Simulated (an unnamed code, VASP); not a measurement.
Two plane-wave programs on MoS

```
CELL_PARAMETERS angstrom
0.00000 2.55282 2.55282
5.03900 2.55282 2.55282
5.03900 5.10563 0.00000
ATOMIC_POSITIONS crystal
Mo 0.50000 0.50000 0.00000
Mo 0.50000 0.50000 0.50000
S 0.00000 0.00000 0.00000
S 0.00000 0.00000 0.50000
```

Change from the starting cell: strain e1 = -0.01, atoms carried along.

Alike in both runs: task single point; functional r2SCAN; k mesh 12 × 12 × 6; occupations gaussian, width 0.05 eV; collinear spin.

|  | VASP | unnamed code |
| --- | --- | --- |
| version | VASP 6.6.1 | unnamed code |
| potentials or method | VASP PAW PBE potentials, release 64 (Mo_sv, S) | scalar-relativistic, plane waves, PAW |
| plane-wave cutoff (eV) | 520 | 500 |
| valence electrons in the cell | 40 | 40 |

```tsv
	VASP	unnamed code	unnamed code less VASP
gap on the k mesh at the Fermi level (eV)	none	none	-
pressure (GPa)	1.3	1.1	-0.16
net moment per atom (μB)	0.00	0.00	0.000
size of the moment on the site where the two differ most (μB)	2.33	1.95	-0.381
```

VASP's potentials were made for PBE, not for r2SCAN. Site moments also hang on the region over which each program counts them. A gap of «none» marks a metal or a gap that the smearing closes. With one functional, cell and mesh, what is left measures potentials, basis and numerics. The unnamed code's warnings: stability check not made.

Time and hardware:

|  | VASP | unnamed code |
| --- | --- | --- |
| wall time | not given | 33 s |
| run on | 1 core | 2 threads |
| processor | virtual AMD Turin | Arm Neoverse V2 |
| launch command | `mpirun -np 1 vasp_std > vasp.out` | `dft run input.yaml --threads 2 --pin off --max-ram 2662MiB --backend cpu --events-out ev --progress --plain --runs-dir out` |

Each run was timed once on a shared host, so it is rough. A time includes anything else that the run computed. The unnamed code was a development build. These times show the scale of the cost.
